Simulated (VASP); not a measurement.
# CrF (Fm-3m) in VASP: single point with PBE

Aim: the single point of CrF with PBE.

All numbers are computed with VASP 6.6.1; they aren't measurements. Logs are shortened: lines on timing, memory, paths and dates and some standing lists are left out, and cuts for length are marked.

## 1. The cell of the first run

It takes space group Fm-3m (No. 225, cubic). Conventional cell: a = 4.287 Å, b = 4.287 Å, c = 4.287 Å, α = 90.00°, β = 90.00°, γ = 90.00°. Cr (site symmetry m-3m) has 6 F at 2.14 Å within 2.8 Å. Within 2.8 Å of F (site symmetry m-3m) lie 6 Cr at 2.14 Å.

## 2. Single point, PBE

File INCAR:

```
PREC     = Accurate       # precision mode
ENCUT    = 600            # plane-wave cutoff, eV
EDIFF    = 1E-6           # SCF threshold, eV
ISMEAR   = -1             # smearing method
SIGMA    = 0.1            # smearing width, eV
LREAL    = F              # projectors in reciprocal space
LASPH    = T              # aspherical terms in the spheres
NELM     = 120            # most SCF steps
ALGO     = Normal         # electronic algorithm
ISIF     = 2              # what is computed and relaxed
LWAVE    = F              # write WAVECAR
LCHARG   = F              # write CHGCAR
GGA      = PE             # functional
NBANDS   = 16             # bands
GGA_COMPAT= F
```

File KPOINTS:

```
Automatic mesh
0
Gamma
  13 13 13
```

File POSCAR:

```
CrF
1.0
    0.0000000000      2.1435970000      2.1435970000
    2.1435970000      0.0000000000      2.1435970000
    2.1435970000      2.1435970000      0.0000000000
Cr F
1 1
Direct
    0.0000000000      0.0000000000      0.0000000000
    0.5000000000      0.5000000000      0.5000000000
```

Potentials or basis: VASP PAW PBE potentials, release 64 (Cr_pv, F).

Launch:

```sh
cat potpaw_PBE.64/Cr_pv/POTCAR potpaw_PBE.64/F/POTCAR > POTCAR
mpirun -np 1 vasp_std > vasp.out
```

OUTCAR:

```text
PREC = Accurate
   ENCUT = 600
   EDIFF = 1E-6
   ISMEAR = -1
   LREAL = F
   LASPH = T
   NELM = 120
   ISIF = 2
   GGA = PE

 ion  position               nearest neighbor table
   1  0.000  0.000  0.000-   2 2.14   2 2.14   2 2.14   2 2.14   2 2.14   2 2.14
   2  0.500  0.500  0.500-   1 2.14   1 2.14   1 2.14   1 2.14   1 2.14   1 2.14

  LATTYP: Found a face centered cubic cell.
 ALAT       =     4.2871940000

  Lattice vectors:

 A1 = (   0.0000000000,   2.1435970000,   2.1435970000)
 A2 = (   2.1435970000,   0.0000000000,   2.1435970000)
 A3 = (   2.1435970000,   2.1435970000,   0.0000000000)

Analysis of symmetry for initial positions (statically):
=====================================================================
 Subroutine PRICEL returns:
 Original cell was already a primitive cell.

 Routine SETGRP: Setting up the symmetry group for a
 face centered cubic supercell.

 Subroutine GETGRP returns: Found 48 space group operations
 (whereof 48 operations were pure point group operations)
 out of a pool of 48 trial point group operations.

The static configuration has the point symmetry O_h .

Analysis of symmetry for dynamics (positions and initial velocities):
=====================================================================
 Subroutine PRICEL returns:
 Original cell was already a primitive cell.

 Routine SETGRP: Setting up the symmetry group for a
 face centered cubic supercell.

 Subroutine GETGRP returns: Found 48 space group operations
 (whereof 48 operations were pure point group operations)
 out of a pool of 48 trial point group operations.

The dynamic configuration has the point symmetry O_h .

 Subroutine INISYM returns: Found 48 space group operations
 (whereof 48 operations are pure point group operations),
 and found     1 'primitive' translations

----------------------------------------------------------------------------------------

                                     Primitive cell

  volume of cell :      19.6997

  direct lattice vectors                    reciprocal lattice vectors
     0.000000000  2.143597000  2.143597000    -0.233252799  0.233252799  0.233252799
     2.143597000  0.000000000  2.143597000     0.233252799 -0.233252799  0.233252799
     2.143597000  2.143597000  0.000000000     0.233252799  0.233252799 -0.233252799
[... 79 lines left out ...]
   LNONCOLLINEAR =      F non collinear calculations
   LSORBIT =      F    spin-orbit coupling
   LASPH  =      T    aspherical Exc in radial PAW
   ENCUT  =  600.0 eV  44.10 Ry    6.64 a.u.   6.05  6.05  6.05*2*pi/ulx,y,z
   NELM   =    120;   NELMIN=  2; NELMDL= -5     # of ELM steps
   EDIFF  = 0.1E-05   stopping-criterion for ELM
   LREAL  =      F    real-space projection
   EDIFFG = 0.1E-04   stopping-criterion for IOM
   NSW    =      0    number of steps for IOM
   IBRION =     -1    ionic relax: 0-MD 1-quasi-New 2-CG
   NFREE  =      0    steps in history (QN), initial steepest desc. (CG)
   ISIF   =      2    stress and relaxation
   ISYM   =      2    0-nonsym 1-usesym 2-fastsym
   POTIM  = 0.5000    time-step for ionic-motion
   TEBEG  =    0.0;   TEEND  =   0.0 temperature during run
   PSTRESS=    0.0 pullay stress
   NELECT =      19.0000    total number of electrons
   NUPDOWN=      -1.0000    fix difference up-down
   EMIN   =  10.00;   EMAX   =-10.00  energy-range for DOS
   EFERMI =   0.00;   METHOD = LEGACY
   ISMEAR =    -1;   SIGMA  =   0.10  broadening in eV -4-tet -1-fermi 0-gaus
   EFERMI_NEDOS =   21; number of points for ismear=-14 and -15
   IALGO  =     38    algorithm
   IMIX   =      4    mixing-type and parameters
     AMIX     =   0.40;   BMIX     =  1.00
     AMIX_MAG =   1.60;   BMIX_MAG =  1.00
  volume/ion in A,a.u.               =       9.85        66.47
  Fermi-wavevector in a.u.,A,eV,Ry     =   1.617482  3.056598 35.596232  2.616249
  Thomas-Fermi vector in A             =   2.711900
   LORBIT       =      0    0 simple, 1 ext, 2 COOP (PROOUT), +10 PAW based schemes
   GGA     = PE    functional components
   LHFCALC =     F    Hartree Fock is set to
   AEXX    =    0.0000 exact exchange contribution
   IVDW    =     0    specifies the selected vdW correction
   LEPSILON=     F    determine dielectric tensor
   LRPA    =     F    only Hartree local field effects (RPA)
 non-spin polarized calculation
  energy-cutoff  :      600.00
  volume of cell :       19.70
 maximum number of plane-waves:       670
   NGX = 13   NGY = 13   NGZ = 13

 number of electron      18.9999998 magnetization

 Free energy of the ion-electron system (eV)
  ---------------------------------------------------
  ext. energy  EPLUGINS =         0.00000000
  ---------------------------------------------------
  free energy    TOTEN  =       -10.57846220 eV

  energy without entropy =      -10.41226213  energy(sigma->0) =      -10.49536216

 E-fermi :   9.9738     XC(G=0): -12.6446

 val. band max:        9.9720214911   @ k =   0.4615   0.2308   0.0000
 cond. band min:       9.9750759741   @ k =   0.3077   0.2308   0.0000
 fundamental gap:      0.0030544829
 Fermi energy:         9.9737828646

 k-point     1 :       0.0000    0.0000    0.0000
  band No.  band energies     occupation
      1     -33.2624      2.00000
      2     -33.2624      2.00000
      3     -33.2624      2.00000
      4     -18.2376      2.00000
      5       1.4136      2.00000
      6       1.4136      2.00000
[... 433 lines left out ...]
      3     -33.2950      2.00000
      4     -17.7112      2.00000
      5      -0.9243      2.00000
      6       0.3173      2.00000
[... 8 lines left out ...]
     15      17.9678      0.00000
     16      22.1680      0.00000

 [... further k-points ...]

------------------------ aborting loop because EDIFF is reached ----------------------------------------

  FORCE on cell =-STRESS in cart. coord.  units (eV):
  Direction    XX          YY          ZZ          XY          YZ          ZX
  --------------------------------------------------------------------------------------
  -------------------------------------------------------------------------------------
  Total        2.6663564      2.6663564      2.6663564     -0.0000000      0.0000000     -0.0000000
  in kB      216.8549591    216.8549591    216.8549591     -0.0000000      0.0000000     -0.0000000
  external PRESSURE =     216.8549591 kB  Pullay stress =       0.0000000 kB

 VOLUME and BASIS-vectors are now :
 -----------------------------------------------------------------------------
  energy-cutoff  :      600.00
  volume of cell :       19.70
      direct lattice vectors                 reciprocal lattice vectors
     0.000000000  2.143597000  2.143597000    -0.233252799  0.233252799  0.233252799
     2.143597000  0.000000000  2.143597000     0.233252799 -0.233252799  0.233252799
     2.143597000  2.143597000  0.000000000     0.233252799  0.233252799 -0.233252799

 POSITION                                       TOTAL-FORCE (eV/Angst)
 -----------------------------------------------------------------------------------
      0.00000      0.00000      0.00000         0.000000      0.000000      0.000000
      2.14360      2.14360      2.14360        -0.000000     -0.000000     -0.000000
 -----------------------------------------------------------------------------------
    total drift:                                0.000000     -0.000000     -0.000000

  FREE ENERGIE OF THE ION-ELECTRON SYSTEM (eV)
  ---------------------------------------------------
  free  energy   TOTEN  =       -10.5784622015 eV

  energy  without entropy=      -10.4122621278  energy(sigma->0) =      -10.49536216
```

Run time: 36 s. Hardware: 1 thread of Intel Xeon 8481C, shared host; peak memory 0.16 GiB.

Results:

| Item | Value |
| --- | --- |
| Free energy | -10.5785 eV |
| Pressure | 21.7 GPa |
| Band gap on the k mesh | zero (an odd number of electrons rules out a gap without spin polarisation) |

Levels at points of the mesh, in eV from the Fermi level:
```
           k point  band 6  band 7  band 8  band 9  band 10  band 11  band 12  band 13
(0.00, 0.00, 0.00)   -8.56   -8.56   -2.30   -1.34    -1.34    -1.34    -0.42    -0.42
```

Caveat: the cell stands under pressure; an odd number of electrons without spin polarisation forces a metal; a magnetic or distorted state may lie lower; the run has no spin polarisation; semilocal functionals often make such compounds metallic where correlation or magnetic order opens a gap, which also shifts bond lengths.
